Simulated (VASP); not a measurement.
# Ni2H: relaxation of cell and atoms with PBEsol

Ni2H:

```
Ni H
1.0
     2.53606    0.00000    0.00000
    -1.26803    2.19629    0.00000
     0.00000    0.00000    4.20004
Ni H
2 1
Direct
  0.33333 0.66667 0.25909
  0.66667 0.33333 0.74091
  0.00000 0.00000 0.00000
```

- Program: VASP 6.6.1
- Task: relaxation of cell and atoms
- Functional: PBEsol
- Potentials or basis: VASP PAW PBE potentials, release 64 (Ni, H)
- Cutoff: 600 eV
- k mesh: 21 × 21 × 10
- Occupations: gaussian, width 0.1 eV
- Spin: no spin polarisation
- Target pressure: -3 GPa
- Dipole correction: no
- Further INCAR settings: ALGO = Normal; EDIFF = 1e-06; IBRION = 2; EDIFFG = -0.008; NSW = 70; ISIF = 3

```json
{
 "Relaxed volume": "7.69 Å³/atom",
 "Relaxed cell": "a = 2.524 Å, b = 2.524 Å, c = 4.179 Å, α = 90.00°, β = 90.00°, γ = 120.00°",
 "Space group after relaxing (to 0.1 Å)": "P-3m1 (No. 164)",
 "Energy change on relaxing (the run minimises the enthalpy)": "-3.1 meV/atom",
 "Ionic steps": "3",
 "Pressure after relaxing": "-3.0 GPa",
 "Largest force after relaxing": "0.007 eV/Å",
 "Band gap on the k mesh": "zero (an odd number of electrons rules out a gap without spin polarisation)"
}
```

Forces in eV/Å, atoms in the order of the input:
```
Ni   0.000  0.000  0.007
Ni   0.000  0.000 -0.007
H    0.000  0.000  0.000
```

Stress tensor (GPa, compression positive):
```
-2.92  0.00  0.00
 0.00 -2.92  0.00
 0.00  0.00 -3.04
```

Step by step:
| step | energy change (eV) | largest force (eV/Å) | pressure (GPa) | volume (Å³) |
| --- | --- | --- | --- | --- |
| 1 | 0.0000 | 0.0146 | -5.91 | 23.39 |
| 2 | -0.0115 | 0.0171 | -1.66 | 22.92 |
| 3 | -0.0094 | 0.0073 | -2.96 | 23.06 |

Final structure:
```
Ni H
1.0
     2.52404    0.00000    0.00000
    -1.26202    2.18589    0.00000
     0.00000    0.00000    4.17912
Ni H
2 1
Direct
  0.33333 0.66667 0.25897
  0.66667 0.33333 0.74103
  0.00000 0.00000 0.00000
```

Levels at points of the mesh, in eV from the Fermi level:
```tsv
k point	band 9	band 10	band 11	band 12	band 13	band 14
(0.00, 0.00, 0.00)	-1.14	-1.14	-0.29	-0.29	4.73	15.23
(0.00, 0.00, 0.50)	-0.56	-0.56	-0.52	-0.52	10.84	11.76
```

Run time: 2.3 min on 1 thread of AMD EPYC 9R45 96-Core Processor (Zen 5) (shared host), peak memory 0.26 GiB.

Caveat: the cell is relaxed towards a set pressure, so the run minimises the enthalpy, not the energy; the PAW data sets were made with another functional, which shifts forces and pressure a little. Spin polarisation is off, so any magnetic state and its effect on volume and gap are missing.
